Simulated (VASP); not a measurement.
# Mo3W: relaxation of cell and atoms with PBE

Crystal: Mo3W.

```
Mo W
1.0
     0.00000    3.18000    3.18000
     3.18000    0.00000    3.18000
     3.18000    3.18000    0.00000
Mo W
3 1
Direct
  0.25000 0.25000 0.25000
  0.75000 0.75000 0.75000
  0.50000 0.50000 0.50000
  0.00000 0.00000 0.00000
```

| Property | Result |
| --- | --- |
| Program | VASP 6.6.1 |
| Task | relaxation of cell and atoms |
| Functional | PBE |
| Potentials or basis | VASP PAW PBE potentials, release 64 (Mo_sv, W_sv) |
| Cutoff | 500 eV |
| k mesh | 5 × 5 × 5 |
| Occupations | gaussian, width 0.2 eV |
| Spin | no spin polarisation |
| Dipole correction | no |
| Further INCAR settings | ALGO = Normal; EDIFF = 1e-07; IBRION = 2; EDIFFG = -0.08; NSW = 36; ISIF = 3 |

```yaml
Relaxed_volume: 15.90 Å³/atom
Relaxed_cell: a = 4.480 Å, b = 4.480 Å, c = 4.480 Å, α = 60.00°, β = 60.00°, γ = 60.00°
Space_group_after_relaxing_to_0.1_Å: Fm-3m (No. 225)
Energy_gained_by_relaxing: 1.8 meV/atom
Ionic_steps: 3
Pressure_after_relaxing: 0.0 GPa
Band_gap_on_the_k_mesh: zero (bands 28 and 29 overlap by 0.27 eV)
```

The path:
```
step  energy change (eV)  largest force (eV/Å)  pressure (GPa)  volume (Å³)
   1              0.0000                0.0000           -3.04        64.31
   2              0.0518                0.0000            9.46        61.52
   3             -0.0071                0.0000           -0.04        63.58
```

Final structure:
```
CELL_PARAMETERS angstrom
0.00000 3.16791 3.16791
3.16791 0.00000 3.16791
3.16791 3.16791 0.00000
ATOMIC_POSITIONS crystal
Mo 0.25000 0.25000 0.25000
Mo 0.75000 0.75000 0.75000
Mo 0.50000 0.50000 0.50000
W 0.00000 0.00000 0.00000
```

Levels at points of the mesh, in eV from the Fermi level:
```csv
k point,band 24,band 25,band 26,band 27,band 28,band 29,band 30,band 31,band 32,band 33
"(0.00, 0.00, 0.00)",-2.70,-2.70,-1.38,-1.38,-1.38,1.63,1.63,2.33,2.33,2.82
```

Run time: 110 s on 1 thread of Intel Xeon 8481C (shared host), peak memory 0.21 GiB.

Caveat: spin-orbit coupling is left out, which moves the levels of the heavy elements.
